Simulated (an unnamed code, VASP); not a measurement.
**One calculation of ScAlN2, two programs**

The input INCAR:

```
SYSTEM = ScAlN2
PREC     = Accurate       ! precision mode
ENCUT    = 1330           ! plane-wave cutoff, eV
EDIFF    = 1E-7           ! SCF threshold, eV
ISMEAR   = 0              ! smearing method
SIGMA    = 0.1            ! smearing width, eV
LREAL    = .FALSE.        ! projectors in reciprocal space
LASPH    = .TRUE.         ! aspherical terms in the spheres
NELM     = 120            ! most SCF steps
ALGO     = Normal         ! electronic algorithm
ISIF     = 3              ! what is computed and relaxed
LWAVE    = .FALSE.        ! write WAVECAR
LCHARG   = .FALSE.        ! write CHGCAR
GGA      = PE             ! functional
IBRION   = 2              ! ionic algorithm
NSW      = 90             ! ionic steps
EDIFFG   = -0.04          ! ionic threshold
GGA_COMPAT= .FALSE.      
NELMIN   = 4
```

KPOINTS

```
regular mesh
0
G
  6 6 4
  0 0 0
```

POSCAR

```
ScAlN2
1.0
    3.8730378000      0.0000000000      0.0000000000
   -1.9365189000      3.3541491200      0.0000000000
    0.0000000000      0.0000000000      4.3544410400
Sc Al N
1 1 2
Direct
    0.0000000000      0.0000000000      0.5000000000
    0.0000000000      0.0000000000      0.0000000000
    0.3333333300      0.6666666700      0.5000000000
    0.6666666700      0.3333333300      0.5000000000
```

Input for the unnamed code:

```yaml
crystal:
  lattice:
    - [3.8730378, 0.0, 0.0]
    - [-1.9365189, 3.35414912, 0.0]
    - [0.0, 0.0, 4.35444104]
  atoms:
    - { symbol: Sc, position: [0.0, 0.0, 0.5] }
    - { symbol: Al, position: [0.0, 0.0, 0.0] }
    - { symbol: "N", position: [0.33333333, 0.66666667, 0.5] }
    - { symbol: "N", position: [0.66666667, 0.33333333, 0.5] }
basis:
  ecutwfc: 420
kpoints:
  mp_grid: { grid: [6, 6, 4] }
hamiltonian:
  xc: pbe
scf:
  occupations: { method: gaussian, width: 0.1 }
  lower_state_search: "off"
output:
  forces: true
  stress: true
  eigenvalues: true
relax:
  adjacent_minimum: "off"
  f_tol: 0.04
  max_steps: 70
  cell: { stress_tol: 0.4 }
```

Alike in both runs: task relaxation of cell and atoms; functional PBE; k mesh 6 × 6 × 4; occupations gaussian, width 0.1 eV; no spin polarisation.

|  | VASP | unnamed code |
| --- | --- | --- |
| version | VASP 6.6.1 | unnamed code |
| potentials or method | VASP PAW PBE potentials, release 64 (Sc_sv, Al, N_h) | scalar-relativistic, plane waves, PAW |
| plane-wave cutoff (eV) | 1330 | 420 |
| valence electrons in the cell | 24 | 24 |

```tsv
	VASP	unnamed code	unnamed code less VASP
gap on the k mesh at the Fermi level, each at its own relaxed structure (eV)	none	none	-
relaxed volume (Å³/atom)	18.16	18.99	+0.830
relaxed length of the cell vector where the two differ most in proportion (Å)	5.915	6.310	+0.3949
```

A gap of «none» marks a metal or a gap that the smearing closes. One of these differences is far larger than is usual between the two programs; its cause wasn't traced.

The k mesh is coarse, so the values compare programs but aren't converged. Noted on VASP's run: the volume moved by over 15 %.

Time and hardware:

|  | unnamed code | VASP |
| --- | --- | --- |
| wall time | 25 s | not given |
| run on | 1 thread | 1 core |
| processor | Arm Neoverse V2 | Intel Xeon Platinum 8488C (Sapphire Rapids) |
| launch command | `dft run input.yaml --threads 1 --pin off --max-ram 2560MiB --backend cpu --events-out ev --progress --plain --runs-dir out` | `mpirun -np 1 vasp_std > vasp.out` |

Each run was timed once on a host shared with other jobs, which can slow it. The unnamed code's time covers its whole relaxation, of 17 steps. The unnamed code was a development build.
